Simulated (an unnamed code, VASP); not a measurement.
# Bi3AsSe3: VASP beside the unnamed code

Contents of INCAR:

```
PREC = Accurate
ENCUT = 500
EDIFF = 1E-6
ISMEAR = -1
SIGMA = 0.1
LREAL = False
LASPH = True
NELM = 120
ALGO = Normal
ISIF = 2
LWAVE = False
LCHARG = False
GGA = PE
NBANDS = 43
GGA_COMPAT = False
```

KPOINTS

```
Automatic mesh
0
Gamma
  6 6 6
```

POSCAR

```
Bi3AsSe3
1.0
    6.2064570000      0.0000000000      0.0000000000
   -1.6971890000      5.9698920000      0.0000000000
   -1.6971890000     -2.2469390000      5.5309050000
Bi As Se
3 1 3
Direct
    0.9957000000      0.9957000000      0.6088000000
    0.6088000000      0.9957000000      0.9957000000
    0.9957000000      0.6088000000      0.9957000000
    0.4458000000      0.4458000000      0.4458000000
    0.4310000000      0.4310000000      0.0670000000
    0.0670000000      0.4310000000      0.4310000000
    0.4310000000      0.0670000000      0.4310000000
```

Input for the unnamed code:

```yaml
crystal:
  lattice:
    - [6.206457, 0.0, 0.0]
    - [-1.697189, 5.969892, 0.0]
    - [-1.697189, -2.246939, 5.530905]
  atoms:
    - { symbol: Bi, position: [0.9957, 0.9957, 0.6088] }
    - { symbol: Bi, position: [0.6088, 0.9957, 0.9957] }
    - { symbol: Bi, position: [0.9957, 0.6088, 0.9957] }
    - { symbol: As, position: [0.4458, 0.4458, 0.4458] }
    - { symbol: Se, position: [0.431, 0.431, 0.067] }
    - { symbol: Se, position: [0.067, 0.431, 0.431] }
    - { symbol: Se, position: [0.431, 0.067, 0.431] }
  symmetry: { tolerance: 0.0003 }
kpoints:
  mp_grid: { grid: [6, 6, 6], shift: [0, 0, 0] }
magnetization:
  spin_polarized: false
scf:
  occupations: { method: fermi_dirac }
  lower_state_search: "off"
  max_iter: 200
hamiltonian:
  pseudopotentials: { kind: paw }
  xc: pbe
basis:
  ecutwfc: 420
  fft_grid_basis: typed
output:
  forces: true
  stress: true
  eigenvalues: true
  bader: true
  populations: true
  elf: true
  write_potential: true
  volumetric_format: npy
  dos:
    e_range: [-12, 8]
    de: 0.05
    projected: { site_lists: { As: [As], Bi: [Bi], Se: [Se] } }
checkpoint:
  read: saved_state
```

Alike in both runs: task single point; functional PBE; k mesh 6 × 6 × 6; no spin polarisation.

```csv
,VASP,unnamed code
version,VASP 6.6.1,unnamed code
potentials or method,"VASP PAW PBE potentials, release 64 (Bi_d, As, Se)",PAW plane waves
plane-wave cutoff (eV),500,420
occupations,"fermi-dirac, width 0.1 eV",fermi-dirac
valence electrons in the cell,68,108
```

The unnamed code gave:

| Property | Result |
| --- | --- |
| pressure (GPa) | 1.1 |
| traceless stress, the component that is largest in VASP (GPa) | -0.72 |
| rms of the force components (eV/Å) | 0.904 |

Problem. Estimate VASP's values.

Solution. Pressure (GPa): 1.2; traceless stress, the component that is largest in VASP (GPa): -0.76; rms of the force components (eV/Å): 0.932.

Atom by atom the forces differ by 0.029 eV/Å (rms over components). VASP's potentials hold 68 valence electrons a cell and the unnamed code's 108, so a difference there can come from the potentials and not from the codes. The unnamed code's warnings: structure snapped to symmetry.

Neither program's run includes spin-orbit coupling.
